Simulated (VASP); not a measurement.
# Cs (C2/m) in VASP: settings compared

Cs is run at these levels: PBE+D3(BJ), PBEsol+D3(BJ), PBE; tasks: single point.

Everything below comes from runs of VASP 6.6.1. Logs are shortened: lines on timing, memory, paths and dates and some standing lists are left out, and cuts for length are marked.

### 1 The cell of the first run

Symmetry: C2/m, No. 12, monoclinic system. The conventional cell has a = 6.038 Å, b = 8.676 Å, c = 5.110 Å, α = 90.00°, β = 120.26°, γ = 90.00°.

### 2 Single point, PBE+D3(BJ)

Input file INCAR:

```
PREC = Accurate
ENCUT = 500
EDIFF = 1E-6
ISMEAR = 0
SIGMA = 0.1
LREAL = F
LASPH = T
NELM = 120
ALGO = Normal
ISIF = 2
LWAVE = F
LCHARG = T
GGA = PE
IVDW = 12
LELF = T
LVHAR = T
NBANDS = 10
GGA_COMPAT = F
```

Input file KPOINTS:

```
Automatic mesh
0
Gamma
  4 4 4
```

Input file POSCAR:

```
Cs
1.0
    3.0190110000     -4.3381320000      0.0000000000
    3.0190110000      4.3381320000      0.0000000000
   -2.5749360000      0.0000000000      4.4138870000
Cs
1
Direct
    0.0000000000      0.0000000000      0.5000000000
```

Potentials or basis: VASP PAW PBE potentials, release 64 (Cs_sv).

Command:

```
cat potpaw_PBE.64/Cs_sv/POTCAR > POTCAR
mpirun -np 1 vasp_std > vasp.out
```

OUTCAR:

```text
PREC = Accurate
   ENCUT = 500
   EDIFF = 1E-6
   ISMEAR = 0
   LREAL = F
   LASPH = T
   NELM = 120
   ISIF = 2
   GGA = PE
   IVDW = 12
 IVDW          = 12

 ion  position               nearest neighbor table
   1  0.000  0.000  0.500-

  LATTYP: Found a base centered monoclinic cell.
 ALAT       =     6.0380220000
 B/A-ratio  =     1.4369381231
 C/A-ratio  =     0.8463132639
 COS(beta)  =    -0.5038956400

  Lattice vectors:

 A1 = (   3.0190110000,  -4.3381320000,   0.0000000000)
 A2 = (   3.0190110000,   4.3381320000,   0.0000000000)
 A3 = (  -2.5749360000,   0.0000000000,   4.4138870000)

Analysis of symmetry for initial positions (statically):
=====================================================================
 Subroutine PRICEL returns:
 Original cell was already a primitive cell.

 Routine SETGRP: Setting up the symmetry group for a
 base centered monoclinic supercell.

 Subroutine GETGRP returns: Found  4 space group operations
 (whereof  4 operations were pure point group operations)
 out of a pool of  4 trial point group operations.

The static configuration has the point symmetry C_2h.

Analysis of symmetry for dynamics (positions and initial velocities):
=====================================================================
 Subroutine PRICEL returns:
 Original cell was already a primitive cell.

 Routine SETGRP: Setting up the symmetry group for a
 base centered monoclinic supercell.

 Subroutine GETGRP returns: Found  4 space group operations
 (whereof  4 operations were pure point group operations)
 out of a pool of  4 trial point group operations.

The dynamic configuration has the point symmetry C_2h.

 Subroutine INISYM returns: Found  4 space group operations
 (whereof  4 operations are pure point group operations),
 and found     1 'primitive' translations

----------------------------------------------------------------------------------------

                                     Primitive cell

  volume of cell :     115.6162

  direct lattice vectors                    reciprocal lattice vectors
     3.019011000 -4.338132000  0.000000000     0.165617151 -0.115256982  0.096616330
     3.019011000  4.338132000  0.000000000     0.165617151  0.115256982  0.096616330
    -2.574936000  0.000000000  4.413887000     0.000000000  0.000000000  0.226557680

  length of vectors
     5.285245185  5.285245185  5.110058107     0.223713942  0.223713942  0.226557680

  position of ions in fractional coordinates (direct lattice)
     1.000000000  1.000000000  0.500000000

  ion indices of the primitive-cell ions
   primitive index   ion index
                 1           1

----------------------------------------------------------------------------------------

 KPOINTS: Automatic mesh

Automatic generation of k-mesh.
 Grid dimensions read from file:
 generate k-points for:    4    4    4

 Generating k-lattice:

  Cartesian coordinates                     Fractional coordinates (reciprocal lattice)
     0.041404288 -0.028814245  0.024154083     0.250000000  0.000000000 -0.000000000
     0.041404288  0.028814245  0.024154083     0.000000000  0.250000000 -0.000000000
     0.000000000  0.000000000  0.056639420     0.000000000  0.000000000  0.250000000

  Length of vectors
     0.055928485  0.055928485  0.056639420

  Shift w.r.t. Gamma in fractional coordinates (k-lattice)
     0.000000000  0.000000000  0.000000000

 Subroutine IBZKPT returns following result:
 ===========================================

 Found     24 irreducible k-points:

 Following reciprocal coordinates:
            Coordinates               Weight
  0.000000  0.000000  0.000000      1.000000
  0.250000  0.000000 -0.000000      4.000000
  0.500000  0.000000 -0.000000      2.000000
  0.250000  0.250000 -0.000000      2.000000
  0.500000  0.250000 -0.000000      4.000000
 -0.250000  0.250000  0.000000      2.000000
[... 16 lines left out ...]
 -0.250000  0.250000  0.500000      2.000000
  0.500000  0.500000  0.500000      1.000000
   k-points           NKPTS =     24   k-points in BZ     NKDIM =     24   number of bands    NBANDS=     10
   number of dos      NEDOS =    301   number of ions     NIONS =      1
   total plane-waves  NPLWV =  64000
   dimension x,y,z NGX =    40 NGY =   40 NGZ =   40
   dimension x,y,z NGXF=    80 NGYF=   80 NGZF=   80
   ions per type =               1
   NGX,Y,Z   is equivalent  to a cutoff of  12.58, 12.58, 13.01 a.u.
   NGXF,Y,Z  is equivalent  to a cutoff of  25.16, 25.16, 26.03 a.u.
 SYSTEM =  unknown system
   PREC   = accura    normal or accurate (medium, high low for compatibility)
   ISTART =      0    job   : 0-new  1-cont  2-samecut
   ICHARG =      2    charge: 1-file 2-atom 10-const
   ISPIN  =      1    spin polarized calculation?
   LNONCOLLINEAR =      F non collinear calculations
   LSORBIT =      F    spin-orbit coupling
   LASPH  =      T    aspherical Exc in radial PAW
[... 29 lines left out ...]
   AEXX    =    0.0000 exact exchange contribution
   IVDW    =    12    specifies the selected vdW correction
   LEPSILON=     F    determine dielectric tensor
   LRPA    =     F    only Hartree local field effects (RPA)
 non-spin polarized calculation
 Gauss-broadening in eV      SIGMA  =   0.10
  energy-cutoff  :      500.00
  volume of cell :      115.62
 maximum number of plane-waves:      2953
 NGX is ok and might be reduce to    40

 number of electron       9.0000000 magnetization

 Free energy of the ion-electron system (eV)
  ---------------------------------------------------
  ext. energy  EPLUGINS =         0.00000000
  ---------------------------------------------------
  free energy    TOTEN  =        -0.81436146 eV

  energy without entropy =       -0.79856422  energy(sigma->0) =       -0.80646284

 E-fermi :   0.4562     XC(G=0):  -5.3908

 val. band max:        0.4460080968   @ k =   0.0000   0.0000   0.5000
 cond. band min:       0.4847750394   @ k =   0.5000   0.5000  -0.0000
 fundamental gap:      0.0387669426
 Fermi energy:         0.4561778310

 k-point     1 :       0.0000    0.0000    0.0000
  band No.  band energies     occupation
      1     -23.4200      2.00000
      2     -10.1750      2.00000
      3     -10.1628      2.00000
      4     -10.1500      2.00000
      5      -1.2289      2.00000
      6       2.6907      0.00000
      7       2.8449      0.00000
      8       3.1431      0.00000
      9       3.7680      0.00000
     10       3.9755      0.00000

 k-point     2 :       0.2500    0.0000   -0.0000
  band No.  band energies     occupation
      1     -23.4174      2.00000
      2     -10.2322      2.00000
      3     -10.1812      2.00000
      4     -10.1532      2.00000
      5      -0.6233      2.00000
      6       2.0644      0.00000
      7       2.3307      0.00000
      8       3.6398      0.00000
      9       3.9044      0.00000
     10       3.9197      0.00000

 k-point     3 :       0.5000    0.0000   -0.0000
  band No.  band energies     occupation
      1     -23.4148      2.00000
      2     -10.2924      2.00000
      3     -10.1959      2.00000
      4     -10.1550      2.00000
      5       0.4076      1.50750
      6       1.1916      0.00000
      7       2.0351      0.00000
      8       3.8270      0.00000
      9       4.4351      0.00000
     10       4.8691      0.00000

 k-point     4 :       0.2500    0.2500   -0.0000
  band No.  band energies     occupation
      1     -23.4148      2.00000
      2     -10.2561      2.00000
      3     -10.2259      2.00000
      4     -10.1623      2.00000
      5       0.3513      1.86199
      6       1.5475      0.00000
      7       1.8092      0.00000
      8       3.8128      0.00000
      9       4.0160      0.00000
     10       4.5210      0.00000
[... 222 lines left out ...]
 k-point    22 :       0.5000    0.2500    0.5000
  band No.  band energies     occupation
      1     -23.4092      2.00000
      2     -10.2971      2.00000
      3     -10.2425      2.00000
      4     -10.2066      2.00000
      5       1.0526      0.00000
      6       1.2957      0.00000
      7       2.4319      0.00000
      8       2.5722      0.00000
      9       3.8294      0.00000
     10       5.1691      0.00000

 k-point    23 :      -0.2500    0.2500    0.5000
  band No.  band energies     occupation
      1     -23.4102      2.00000
      2     -10.2934      2.00000
      3     -10.2202      2.00000
      4     -10.2138      2.00000
      5       1.0373      0.00000
      6       1.1394      0.00000
      7       2.4527      0.00000
      8       2.7373      0.00000
      9       3.8153      0.00000
     10       4.5290      0.00000

 k-point    24 :       0.5000    0.5000    0.5000
  band No.  band energies     occupation
      1     -23.4073      2.00000
      2     -10.2844      2.00000
      3     -10.2663      2.00000
      4     -10.2358      2.00000
      5       1.0680      0.00000
      6       1.1335      0.00000
      7       3.3468      0.00000
      8       3.3897      0.00000
      9       3.6426      0.00000
     10       4.3044      0.00000

------------------------ aborting loop because EDIFF is reached ----------------------------------------

 Edisp (eV)   -0.08840

 E8    (eV) :    -0.0530

  FORCE on cell =-STRESS in cart. coord.  units (eV):
  Direction    XX          YY          ZZ          XY          YZ          ZX
  --------------------------------------------------------------------------------------
  -------------------------------------------------------------------------------------
  Total      -0.05264    -0.06678    -0.04298     0.00000     0.00000     0.07179
  in kB      -0.72953    -0.92544    -0.59559     0.00000     0.00000     0.99480
  external pressure =       -0.75 kB  Pullay stress =        0.00 kB

 VOLUME and BASIS-vectors are now :
 -----------------------------------------------------------------------------
  energy-cutoff  :      500.00
  volume of cell :      115.62
      direct lattice vectors                 reciprocal lattice vectors
     3.019011000 -4.338132000  0.000000000     0.165617151 -0.115256982  0.096616330
     3.019011000  4.338132000  0.000000000     0.165617151  0.115256982  0.096616330
    -2.574936000  0.000000000  4.413887000     0.000000000  0.000000000  0.226557680

 POSITION                                       TOTAL-FORCE (eV/Angst)
 -----------------------------------------------------------------------------------
     -1.28747      0.00000      2.20694        -0.000000      0.000000      0.000000
 -----------------------------------------------------------------------------------
    total drift:                               -0.000000      0.000000      0.000000

  FREE ENERGIE OF THE ION-ELECTRON SYSTEM (eV)
  ---------------------------------------------------
  free  energy   TOTEN  =        -0.9027631050 eV

  energy  without entropy=       -0.8869658681  energy(sigma->0) =       -0.89486449
```

Run time: 19 s. Hardware: 1 thread of AMD EPYC 7R13 (Zen 3), shared host; peak memory 0.21 GiB.

What came out:

* Free energy: -0.9028 eV
* Pressure: -0.1 GPa
* Band gap on the k mesh: zero (an odd number of electrons rules out a gap without spin polarisation)
* Dispersion energy per atom: -0.088 eV

Levels at points of the mesh, in eV from the Fermi level:
```tsv
k point	band 1	band 2	band 3	band 4	band 5	band 6	band 7	band 8
(0.00, 0.00, 0.00)	-23.88	-10.63	-10.62	-10.61	-1.69	2.23	2.39	2.69
(0.50, 0.00, 0.00)	-23.87	-10.75	-10.65	-10.61	-0.05	0.74	1.58	3.37
(0.50, 0.50, 0.00)	-23.87	-10.76	-10.67	-10.61	0.03	0.86	1.66	3.12
(0.00, 0.00, 0.50)	-23.87	-10.76	-10.65	-10.62	-0.01	0.79	1.72	3.12
(0.50, 0.00, 0.50)	-23.87	-10.77	-10.68	-10.62	0.12	1.03	1.58	3.06
(0.50, 0.50, 0.50)	-23.86	-10.74	-10.72	-10.69	0.61	0.68	2.89	2.93
```

Caveat: spin-orbit coupling is left out, which moves the levels of the heavy elements.

### 3 Single point, PBEsol+D3(BJ)

Input file INCAR:

```
SYSTEM = Cs
PREC     = Accurate       ! precision mode
ENCUT    = 500            ! plane-wave cutoff, eV
EDIFF    = 1E-6           ! SCF threshold, eV
ISMEAR   = 0              ! smearing method
SIGMA    = 0.1            ! smearing width, eV
LREAL    = .False.        ! projectors in reciprocal space
LASPH    = .True.         ! aspherical terms in the spheres
NELM     = 120            ! most SCF steps
ALGO     = Normal         ! electronic algorithm
ISIF     = 2              ! what is computed and relaxed
LWAVE    = .False.        ! write WAVECAR
LCHARG   = .True.         ! write CHGCAR
GGA      = PS             ! functional
IVDW     = 12             ! dispersion correction
LELF     = .True.         ! ELF
LVHAR    = .True.       
NBANDS   = 10             ! bands
GGA_COMPAT= .False.
```

Input file KPOINTS:

```
Automatic mesh
0
Gamma
  4 4 4
  0 0 0
```

POSCAR is that of step 2.

Potentials or basis: VASP PAW PBE potentials, release 64 (Cs_sv).

Command:

```
cat potpaw_PBE.64/Cs_sv/POTCAR > POTCAR
mpirun -np 1 vasp_std > vasp.out
```

Wall time 19 s (1 thread of AMD EPYC 7R13 (Zen 3), shared host); peak memory 0.21 GiB.

It converged, with:

| Quantity | Value |
| --- | --- |
| Free energy | -1.0162 eV |
| Pressure | -0.2 GPa |
| Band gap on the k mesh | zero (an odd number of electrons rules out a gap without spin polarisation) |
| Dispersion energy per atom | -0.113 eV |

Stress tensor (GPa, compression positive):
```
-0.24  0.00  0.12
 0.00 -0.26  0.00
 0.12  0.00 -0.23
```

Levels at points of the mesh, in eV from the Fermi level:
```
           k point  band 2  band 3  band 4  band 5  band 6  band 7
(0.00, 0.00, 0.00)  -10.59  -10.58  -10.57   -1.69    2.24    2.40
(0.50, 0.00, 0.00)  -10.71  -10.62  -10.57   -0.05    0.74    1.58
(0.50, 0.50, 0.00)  -10.72  -10.63  -10.57    0.03    0.86    1.67
(0.00, 0.00, 0.50)  -10.73  -10.62  -10.58   -0.01    0.79    1.72
(0.50, 0.00, 0.50)  -10.73  -10.64  -10.59    0.12    1.04    1.58
(0.50, 0.50, 0.50)  -10.70  -10.69  -10.66    0.62    0.69    2.89
```

Caveat: three body term missing; the PAW data sets were made with another functional, which shifts forces and pressure a little; spin-orbit coupling is left out, which moves the levels of the heavy elements.

### 4 Single point, PBE

Input file INCAR:

```
PREC = Accurate
ENCUT = 500
EDIFF = 1E-6
ISMEAR = 0
SIGMA = 0.1
LREAL = False
LASPH = True
NELM = 120
ALGO = Normal
ISIF = 2
LWAVE = False
LCHARG = False
GGA = PE
NELECT = 8.0
NBANDS = 10
GGA_COMPAT = False
```

Input file KPOINTS:

```
regular mesh
0
Gamma
  4 4 4
```

POSCAR is that of step 3.

Command:

```
cat potpaw_PBE.64/Cs_sv/POTCAR > POTCAR
mpirun -np 1 vasp_std > vasp.out
```

Wall time 21 s (1 thread of AMD EPYC 7R13 (Zen 3), shared host); peak memory 0.2 GiB.

The run converged, but its numbers aren't listed here, since they failed a check.

Caveat: the cell carries a net charge on a neutralising background, which shifts energy and pressure; the cell is charged against a uniform background, so pressure and absolute levels hang on convention; the mesh shows a gap though the element is a metal; spin-orbit coupling is left out, which moves the levels of the heavy elements.

### 5 Single point, PBE

Input file INCAR:

```
  ALGO = Normal
  EDIFF = 1E-6
  ENCUT = 500
  GGA = PE
  GGA_COMPAT = False
  ISIF = 2
  ISMEAR = 0
  LASPH = True
  LCHARG = True
  LELF = True
  LREAL = False
  LVHAR = True
  LWAVE = False
  NBANDS = 10
  NELECT = 8.5
  NELM = 120
  PREC = Accurate
  SIGMA = 0.1
```

Input file KPOINTS:

```
k-points
0
Gamma
  4 4 4
```

Changes to POSCAR since step 4:

```diff
@@ -8,2 +8,2 @@
 Direct
-    0.0000000000      0.0000000000      0.5000000000
+    0.0990000000      0.0990000000      1.1900000000
```

Command:

```
cat potpaw_PBE.64/Cs_sv/POTCAR > POTCAR
mpirun -np 1 vasp_std > vasp.out
```

It took 24 s on 1 thread of AMD EPYC 7R13 (Zen 3), shared host; peak memory 0.2 GiB.

Results (log left out):

* Free energy: -1.1000 eV

Levels at points of the mesh, in eV from the Fermi level:
```csv
k point,band 1,band 2,band 3,band 4,band 5,band 6,band 7,band 8,band 9
"(0.00, 0.00, 0.00)",-23.80,-10.56,-10.55,-10.54,-1.22,2.49,2.65,2.94,3.55
"(0.50, 0.00, 0.00)",-23.80,-10.67,-10.58,-10.55,0.37,1.24,1.90,3.59,4.13
"(0.50, 0.50, 0.00)",-23.80,-10.68,-10.60,-10.55,0.44,1.36,1.98,3.36,3.86
"(0.00, 0.00, 0.50)",-23.80,-10.69,-10.58,-10.55,0.40,1.29,2.03,3.35,3.91
"(0.50, 0.00, 0.50)",-23.80,-10.70,-10.61,-10.55,0.53,1.54,1.91,3.30,3.82
"(0.50, 0.50, 0.50)",-23.79,-10.67,-10.65,-10.61,1.01,1.08,3.37,3.41,3.66
```

Caveat: the cell carries a net charge on a neutralising background, which shifts energy and pressure; the cell is charged against a uniform background, so pressure and absolute levels hang on convention; spin-orbit coupling is left out, which moves the levels of the heavy elements.

### 6 Single point, PBE

This run uses another cell than the first one, of 132.96 Å³/atom.

Input file INCAR:

```
SYSTEM = Cs
ALGO = Normal ; EDIFF = 1E-6
ENCUT = 500 ; GGA = PE
GGA_COMPAT = .FALSE. ; ISIF = 2
ISMEAR = -1 ; LASPH = .TRUE.
LCHARG = .FALSE. ; LREAL = .FALSE.
LWAVE = .FALSE. ; NBANDS = 10
NELM = 120 ; PREC = Accurate
SIGMA = 0.008617333262145177
```

Input file KPOINTS:

```
k-points
0
G
  4 4 4
  0 0 0
```

Input file POSCAR:

```
Cs
1.0
    3.1629862856     -4.5450155767      0.0000000000
    3.1629862856      4.5450155767      0.0000000000
   -2.6977335473      0.0000000000      4.6243832988
Cs
1
Direct
    0.0000000000      0.0000000000      0.5000000000
```

Potentials or basis: VASP PAW PBE potentials, release 64 (Cs_sv).

Command:

```
cat potpaw_PBE.64/Cs_sv/POTCAR > POTCAR
mpirun -np 1 vasp_std > vasp.out
```

Wall time 18 s (1 thread of AMD EPYC 7R13 (Zen 3), shared host); peak memory 0.2 GiB.

It converged, with:

| Property | Result |
| --- | --- |
| Free energy | -0.7983 eV |
| Pressure | -0.2 GPa |
| Band gap on the k mesh | zero (an odd number of electrons rules out a gap without spin polarisation) |

Stress tensor (GPa, compression positive):
```
-0.15  0.00  0.18
 0.00 -0.15  0.00
 0.18  0.00 -0.23
```

Levels at points of the mesh, in eV from the Fermi level:
```
           k point  band 1  band 2  band 3  band 4  band 5  band 6  band 7  band 8
(0.00, 0.00, 0.00)  -23.97  -10.75  -10.73  -10.72   -1.56    2.16    2.30    2.56
(0.50, 0.00, 0.00)  -23.97  -10.82  -10.75  -10.72   -0.03    0.62    1.57    3.10
(0.50, 0.50, 0.00)  -23.97  -10.82  -10.77  -10.72    0.06    0.72    1.64    2.90
(0.00, 0.00, 0.50)  -23.97  -10.82  -10.76  -10.73    0.02    0.66    1.70    2.89
(0.50, 0.00, 0.50)  -23.97  -10.82  -10.77  -10.74    0.17    0.87    1.57    2.83
(0.50, 0.50, 0.50)  -23.97  -10.81  -10.80  -10.78    0.70    0.77    2.58    2.59
```

Caveat: spin-orbit coupling is left out, which moves the levels of the heavy elements.

### 7 The runs side by side

```csv
level,cell,smearing,gap on the mesh (eV),pressure (GPa)
PBE+D3(BJ),"a = 5.285, b = 5.285, c = 5.110 Å, angles 106.7, 106.7, 110.3°, 1 atom",gaussian 0.1 eV,none,-0.1
PBEsol+D3(BJ),"a = 5.285, b = 5.285, c = 5.110 Å, angles 106.7, 106.7, 110.3°, 1 atom",gaussian 0.1 eV,none,-0.2
PBE,"a = 5.537, b = 5.537, c = 5.354 Å, angles 106.7, 106.7, 110.3°, 1 atom",fermi-dirac 0.00861733 eV,none,-0.2
```

Alike in all rows: task single point; potentials or basis VASP PAW PBE potentials, release 64 (Cs_sv); no spin polarisation; k mesh 4 × 4 × 4; cutoff (eV) 500.

Caveats: spin-orbit coupling is left out, which moves the levels of the heavy elements; three body term missing (at least some runs); the PAW data sets were made with another functional, which shifts forces and pressure a little (at least some runs).

Absolute energies hang on the potentials; compare differences alone.

The gap in the log of VASP goes by the Fermi energy; the results here count the filled bands.